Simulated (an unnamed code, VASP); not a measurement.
# Hf2N: VASP beside the unnamed code

The input POSCAR:

```
Hf2N
1.0
    0.0000000000      3.0865200000      3.0865200000
    3.0865200000      0.0000000000      3.0865200000
    3.0865200000      3.0865200000      0.0000000000
Hf N
2 1
Direct
    0.2500000000      0.2500000000      0.2500000000
    0.0000000000      0.0000000000      0.0000000000
    0.7500000000      0.7500000000      0.7500000000
```

The input INCAR.step1:

```
SYSTEM = Hf2N
ALGO = Normal ; EDIFF = 1E-5
ENCUT = 520 ; GGA = PE
ISIF = 2 ; ISMEAR = -1
LASPH = .True. ; LREAL = .False.
LWAVE = .True. ; NBANDS = 20
NELM = 100 ; PREC = Accurate
SIGMA = 0.05
```

The input INCAR.step2:

```
SYSTEM = Hf2N
AEXX = 0.5 ; ALGO = Normal
EDIFF = 1E-6 ; ENCUT = 520
GGA = PE ; HFSCREEN = 0.2
ISIF = 2 ; ISMEAR = -1
ISTART = 1 ; LASPH = .True.
LCHARG = .True. ; LELF = .True.
LHFCALC = .True. ; LREAL = .False.
LVHAR = .True. ; LWAVE = .False.
NBANDS = 20 ; NELM = 100
PREC = Accurate ; PRECFOCK = Normal
SIGMA = 0.05
```

Contents of KPOINTS:

```
k-points
0
Gamma
  4 4 4
  0 0 0
```

File input:

```
crystal:
  lattice:
    - [0.0, 3.08652, 3.08652]
    - [3.08652, 0.0, 3.08652]
    - [3.08652, 3.08652, 0.0]
  atoms:
    - { symbol: Hf, position: [0.25, 0.25, 0.25] }
    - { symbol: Hf, position: [0.0, 0.0, 0.0] }
    - { symbol: "N", position: [0.75, 0.75, 0.75] }
hamiltonian:
  xc: { exchange: pbe, correlation: pbe, exx: { coeff: 0.5, omega: 0.2 } }
  pseudopotentials: { kind: paw }
kpoints:
  mp_grid: { grid: [4, 4, 4] }
scf:
  occupations: { method: fermi_dirac, width: 0.05 }
output:
  forces: true
  stress: true
  eigenvalues: true
  write_density: true
  write_potential: true
  elf: true
  volumetric_format: npy
```

Alike in both runs: task single point; functional PBE-based screened hybrid with a share of 0.5 of exact exchange and HFSCREEN = 0.2; k mesh 4 × 4 × 4; occupations fermi-dirac, width 0.05 eV; no spin polarisation.

|  | VASP | unnamed code |
| --- | --- | --- |
| version | VASP 6.6.1 | unnamed code |
| potentials or method | VASP PAW PBE potentials, release 64 (Hf_pv, N) | unnamed-code PAW |
| plane-wave cutoff (eV) | 520 | 420 |
| valence electrons in the cell | 25 | 57 |

The unnamed code gave:

```
gap on the k mesh at the Fermi level (eV) : none
pressure (GPa)                            : -2.2
```

Task: Estimate VASP's values.

Result: gap on the k mesh at the Fermi level (eV): none; pressure (GPa): -4.6.

VASP's potentials were made for PBE, not for PBE-based screened hybrid. A gap of «none» marks a metal or a gap that the smearing closes. VASP's potentials hold 25 valence electrons a cell and the unnamed code's 57, so a difference there can come from the potentials and not from the codes.

The k mesh is coarse, so the values compare programs but aren't converged. Neither program's run includes spin-orbit coupling.

Cost of the runs:

- unnamed code: 30 s of wall time on 1 NVIDIA H100 GPU, with 2 threads of an AMD EPYC 7R13 (Zen 3).

Each run was timed once on a shared host, so it is rough. A time includes anything else that the run computed. The unnamed code was a development build.
